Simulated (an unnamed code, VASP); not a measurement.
**Two plane-wave programs on MgAlC6N6**

```
Mg Al C N
1.0
     0.00000    5.12000    5.12000
     5.12000    0.00000    5.12000
     5.12000    5.12000    0.00000
Mg Al C N
1 1 6 6
Direct
  0.50000 0.50000 0.50000
  0.00000 0.00000 0.00000
  0.81689 0.18311 0.18311
  0.18311 0.81689 0.18311
  0.18311 0.18311 0.81689
  0.18311 0.81689 0.81689
  0.81689 0.18311 0.81689
  0.81689 0.81689 0.18311
  0.70264 0.29736 0.29736
  0.29736 0.70264 0.29736
  0.29736 0.29736 0.70264
  0.29736 0.70264 0.70264
  0.70264 0.29736 0.70264
  0.70264 0.70264 0.29736
```

Alike in both runs: task single point; functional PBE; k mesh 4 × 4 × 4; occupations gaussian, width 0.1 eV; no spin polarisation.

|  | VASP | unnamed code |
| --- | --- | --- |
| version | VASP 6.6.1 | unnamed code |
| potentials or method | VASP PAW PBE potentials, release 64 (Mg_sv, Al, C, N) | scalar-relativistic, plane waves, PAW |
| plane-wave cutoff (eV) | 840 | 420 |
| valence electrons in the cell | 67 | 67 |

The unnamed code gave:

| Quantity | Value |
| --- | --- |
| gap on the k mesh at the Fermi level (eV) | none |
| pressure (GPa) | 8.3 |
| rms of the force components (eV/Å) | 1.450 |

Problem. What did VASP give for the same quantities?

Solution. gap on the k mesh at the Fermi level (eV): none; pressure (GPa): 8.7; rms of the force components (eV/Å): 1.280.

Atom by atom the forces differ by 0.191 eV/Å (rms over components). A gap of «none» marks a metal or a gap that the smearing closes.

Noted on VASP's run: the standard files for N, O and F lose accuracy on very short bonds.

Run times:

|  | VASP | unnamed code |
| --- | --- | --- |
| wall time | not given | 4.8 s |
| run on | 1 core | 1 thread |
| processor | AMD EPYC 9R45 (Zen 5) | Intel Xeon Platinum 8488C (Sapphire Rapids) |
| launch command | `mpirun -np 1 vasp_std > vasp.out` | `dft run input.yaml --threads 1 --pin off --max-ram 2560MiB --backend cpu --events-out ev --progress --plain --runs-dir out` |

Each run was timed once on a host shared with other jobs, which can slow it. A time includes anything else that the run computed. The unnamed code was a development build.
